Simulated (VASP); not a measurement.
# CdS (F-43m) in VASP: vibrations by perturbation theory with LDA

Aim: the vibrations by perturbation theory of CdS with LDA.

All numbers are computed with VASP 6.6.1; they aren't measurements. Logs are shortened: lines on timing, memory, paths and dates and some standing lists are left out, and cuts for length are marked.

## (1) The cell of the first run

It takes space group F-43m (No. 216, cubic). Conventional cell: a = 5.886 Å, b = 5.886 Å, c = 5.886 Å, α = 90.00°, β = 90.00°, γ = 90.00°. Cd (site symmetry -43m) has 4 S at 2.55 Å within 3.4 Å. Within 3.4 Å of S (site symmetry -43m) lie 4 Cd at 2.55 Å.

## (2) Vibrations by perturbation theory, LDA

File INCAR:

```
SYSTEM = CdS
ALGO = Normal ; EDIFF = 1E-8
ENCUT = 630 ; GGA_COMPAT = .FALSE.
IBRION = 8 ; ISIF = 2
ISMEAR = 0 ; LASPH = .TRUE.
LCHARG = .FALSE. ; LEPSILON = .TRUE.
LREAL = .FALSE. ; LWAVE = .FALSE.
NBANDS = 20 ; NELM = 120
NSW = 1 ; PREC = Accurate
SIGMA = 0.01
```

File KPOINTS:

```
k-points
0
G
  8 8 8
  0 0 0
```

File POSCAR:

```
CdS
1.0
    0.0000000000      2.9429534600      2.9429534600
    2.9429534600      0.0000000000      2.9429534600
    2.9429534600      2.9429534600      0.0000000000
Cd S
1 1
Direct
    0.0000000000      0.0000000000      0.0000000000
    0.7500000000      0.7500000000      0.7500000000
```

Potentials or basis: VASP PAW LDA potentials, release 64 (Cd_sv_GW, S).

Run with:

```
> cat potpaw_LDA.64/Cd_sv_GW/POTCAR potpaw_LDA.64/S/POTCAR > POTCAR
> mpirun -np 1 vasp_std > vasp.out
```

OUTCAR:

```text
SYSTEM = CdS
   EDIFF = 1E-8
   ENCUT = 630
   IBRION = 8
   ISIF = 2
   ISMEAR = 0
   LASPH = .TRUE.
   LEPSILON = .TRUE.
   LREAL = .FALSE.
   NELM = 120
   NSW = 1
   PREC = Accurate

 ion  position               nearest neighbor table
   1  0.000  0.000  0.000-   2 2.55   2 2.55   2 2.55   2 2.55
   2  0.750  0.750  0.750-   1 2.55   1 2.55   1 2.55   1 2.55

  LATTYP: Found a face centered cubic cell.
 ALAT       =     5.8859069200

  Lattice vectors:

 A1 = (   0.0000000000,   2.9429534600,   2.9429534600)
 A2 = (   2.9429534600,   0.0000000000,   2.9429534600)
 A3 = (   2.9429534600,   2.9429534600,   0.0000000000)

Analysis of symmetry for initial positions (statically):
=====================================================================
 Subroutine PRICEL returns:
 Original cell was already a primitive cell.

 Routine SETGRP: Setting up the symmetry group for a
 face centered cubic supercell.

 Subroutine GETGRP returns: Found 24 space group operations
 (whereof 24 operations were pure point group operations)
 out of a pool of 48 trial point group operations.

The static configuration has the point symmetry T_d .

Analysis of symmetry for dynamics (positions and initial velocities):
=====================================================================
 Subroutine PRICEL returns:
 Original cell was already a primitive cell.

 Routine SETGRP: Setting up the symmetry group for a
 face centered cubic supercell.

 Subroutine GETGRP returns: Found 24 space group operations
 (whereof 24 operations were pure point group operations)
 out of a pool of 48 trial point group operations.

The dynamic configuration has the point symmetry T_d .

 Subroutine INISYM returns: Found 24 space group operations
 (whereof 24 operations are pure point group operations),
 and found     1 'primitive' translations

----------------------------------------------------------------------------------------

                                     Primitive cell

  volume of cell :      50.9777

  direct lattice vectors                    reciprocal lattice vectors
     0.000000000  2.942953460  2.942953460    -0.169897352  0.169897352  0.169897352
     2.942953460  0.000000000  2.942953460     0.169897352 -0.169897352  0.169897352
     2.942953460  2.942953460  0.000000000     0.169897352  0.169897352 -0.169897352

  length of vectors
     4.161964697  4.161964697  4.161964697     0.294270846  0.294270846  0.294270846

  position of ions in fractional coordinates (direct lattice)
     0.000000000  0.000000000  0.000000000
     0.750000000  0.750000000  0.750000000

  ion indices of the primitive-cell ions
   primitive index   ion index
                 1           1
                 2           2

----------------------------------------------------------------------------------------

 KPOINTS: k-points

Automatic generation of k-mesh.
 Grid dimensions read from file:
 generate k-points for:    8    8    8

 Generating k-lattice:

[... 701 lines left out ...]

 Free energy of the ion-electron system (eV)
  ---------------------------------------------------
  ---------------------------------------------------
  free energy    TOTEN  =        -1.01401303 eV

  energy without entropy =       -1.01401303

------------------------ aborting loop because EDIFF is reached ----------------------------------------

--------------------------------------- Ionic step        2  -------------------------------------------

------------------------ aborting loop because EDIFF is reached ----------------------------------------

--------------------------------------- Ionic step        3  -------------------------------------------

------------------------ aborting loop because EDIFF is reached ----------------------------------------

 PIEZOELECTRIC TENSOR FIELD DIRECTION 3  (e Angst)
 -----------------------------------------------------------------------------
    -0.00220  1.94933  0.00000           (  0.00000 -0.07517  0.00000)
     1.94933 -0.00220  0.00000           ( -0.07517  0.00000  0.00000)
     0.00000  0.00000  0.00226           (  0.00000  0.00000 -0.00000)

 PIEZOELECTRIC TENSOR FIELD DIRECTION 3  (C/m^2)
 -----------------------------------------------------------------------------
    -0.00069  0.61265  0.00000
     0.61265 -0.00069  0.00000
     0.00000  0.00000  0.00071

--------------------------------------- Ionic step        4  -------------------------------------------

------------------------ aborting loop because EDIFF is reached ----------------------------------------

[... ionic steps 5 to 6 ...]

--------------------------------------- Ionic step        7  -------------------------------------------

 Free energy of the ion-electron system (eV)
  ---------------------------------------------------
  ---------------------------------------------------
  free energy    TOTEN  =        -0.10606601 eV

  energy without entropy =       -0.10606601

------------------------ aborting loop because EDIFF is reached ----------------------------------------

 INTERNAL STRAIN TENSOR  FOR ION    2  DIRECTION 1   (eV/Angst):
 -----------------------------------------------------------------------------
    -0.00423  0.00000  0.00000
     0.00000  0.00547  4.61700
     0.00000  4.61700  0.00547

 MACROSCOPIC STATIC DIELECTRIC TENSOR (including local field effects in DFT)
 ------------------------------------------------------
           7.878112    -0.000000     0.000000
          -0.000000     7.878112    -0.000000
           0.000000    -0.000000     7.878112
 ------------------------------------------------------

 PIEZOELECTRIC TENSOR (including local field effects)  for field in x, y, z        (e  Angst)
          XX          YY          ZZ          XY          YZ          ZX
  --------------------------------------------------------------------------------
  x     0.00000    -0.00000    -0.00000     0.00000     1.96230     0.00000
  y     0.00000    -0.00000     0.00000     0.00000     0.00000     1.96230
  z     0.00000     0.00000     0.00000     1.96230     0.00000     0.00000

 PIEZOELECTRIC TENSOR (including local field effects)  for field in x, y, z        (C/m^2)
          XX          YY          ZZ          XY          YZ          ZX
  --------------------------------------------------------------------------------
  x     0.00000    -0.00000    -0.00000     0.00000     0.61673     0.00000
  y     0.00000    -0.00000     0.00000     0.00000     0.00000     0.61673
  z     0.00000     0.00000     0.00000     0.61673     0.00000     0.00000

 BORN EFFECTIVE CHARGES (including local field effects) (in |e|, cummulative output)
 ---------------------------------------------------------------------------------
 ion    1
    1     2.25846    -0.00000    -0.00000
    2     0.00000     2.25846     0.00000
    3     0.00000     0.00000     2.25846
 ion    2
    1    -2.25846     0.00000     0.00000
    2     0.00000    -2.25846    -0.00000
    3    -0.00000    -0.00000    -2.25846

 INTERNAL STRAIN TENSOR FOR ION    2 for displacements in x,y,z  (eV/Angst):
          X           Y           Z          XY          YZ          ZX
  --------------------------------------------------------------------------------
  x     0.00000     0.00000     0.00000     0.00000     4.61700     0.00000
  y     0.00000     0.00000     0.00000     0.00000     0.00000     4.61700
  z     0.00000     0.00000     0.00000     4.61700     0.00000     0.00000

 SECOND DERIVATIVES (NOT SYMMETRIZED)
 ------------------------------------
               1X          1Y          1Z          2X          2Y          2Z
  1X    -4.301645    0.000000    0.000000    4.301645    0.000000    0.000000
  1Y     0.000000   -4.301645    0.000000    0.000000    4.301645    0.000000
  1Z     0.000000    0.000000   -4.301645    0.000000    0.000000    4.301645
  2X     4.280312    0.000000    0.000000   -4.280312    0.000000    0.000000
  2Y     0.000000    4.280312    0.000000    0.000000   -4.280312    0.000000
  2Z     0.000000    0.000000    4.280312    0.000000    0.000000   -4.280312

 Eigenvectors and eigenvalues of the dynamical matrix
 ----------------------------------------------------

   1 f  =    6.478900 THz    40.708130 2PiTHz  216.112848 cm-1    26.794566 meV
             X         Y         Z           dx          dy          dz
      0.000000  0.000000  0.000000    -0.472023    0.000000    0.000000
      4.414430  4.414430  4.414430     0.881586    0.000000    0.000000
[... 21 lines left out ...]
   6 f/i=    0.006702 THz     0.042109 2PiTHz    0.223547 cm-1     0.027716 meV
             X         Y         Z           dx          dy          dz
      0.000000  0.000000  0.000000     0.000000    0.000000    0.881586
      4.414430  4.414430  4.414430     0.000000    0.000000    0.472023

--------------------------------------------------------------------------------------------------------

 MACROSCOPIC STATIC DIELECTRIC TENSOR IONIC CONTRIBUTION
 ------------------------------------------------------
           4.219420    -0.000000     0.000000
          -0.000000     4.219420     0.000000
           0.000000     0.000000     4.219420
 ------------------------------------------------------

 ELASTIC MODULI CONTR FROM IONIC RELAXATION (kBar)
 Direction    XX          YY          ZZ          XY          YZ          ZX
 --------------------------------------------------------------------------------
 XX          -0.0000     -0.0000     -0.0000     -0.0000     -0.0000     -0.0000
 YY          -0.0000     -0.0000     -0.0000     -0.0000     -0.0000     -0.0000
 ZZ          -0.0000     -0.0000     -0.0000     -0.0000     -0.0000     -0.0000
 XY          -0.0000     -0.0000     -0.0000   -168.6522     -0.0000     -0.0000
 YZ          -0.0000     -0.0000     -0.0000     -0.0000   -168.6522      0.0000
 ZX          -0.0000     -0.0000     -0.0000     -0.0000      0.0000   -168.6522
 --------------------------------------------------------------------------------

 PIEZOELECTRIC TENSOR IONIC CONTR  for field in x, y, z        (C/m^2)
          XX          YY          ZZ          XY          YZ          ZX
  --------------------------------------------------------------------------------
  x    -0.00000    -0.00000    -0.00000    -0.00000    -0.79377     0.00000
  y    -0.00000    -0.00000    -0.00000    -0.00000     0.00000    -0.79377
  z    -0.00000    -0.00000    -0.00000    -0.79377    -0.00000    -0.00000
```

It took 22 min on 1 thread of Intel Xeon Platinum 8259CL at 2.50GHz (Skylake/Cascade Lake), shared host; peak memory 0.48 GiB.

What came out:

```yaml
Electronic_dielectric_tensor_diagonal: 7.88
Born_charges_mean_of_the_diagonal: Cd +2.26; S -2.26 e
Highest_phonon_frequency_at_Γ_LO-TO_splitting_left_out: 216 cm⁻¹
```

Phonon frequencies in cm⁻¹ (negative: imaginary):
```tsv
q point	frequencies
(0.000, 0.000, 0.000)	0 0 0 216 216 216
```

Electronic dielectric tensor:
```
7.88 0.00 0.00
0.00 7.88 0.00
0.00 0.00 7.88
```

Born effective charge tensors (e):
atom 1, Cd
```
2.26 0.00 0.00
0.00 2.26 0.00
0.00 0.00 2.26
```
atom 2, S
```
-2.26  0.00  0.00
 0.00 -2.26  0.00
 0.00  0.00 -2.26
```

Caveat: the cell stands under pressure or tension, which shifts response properties.
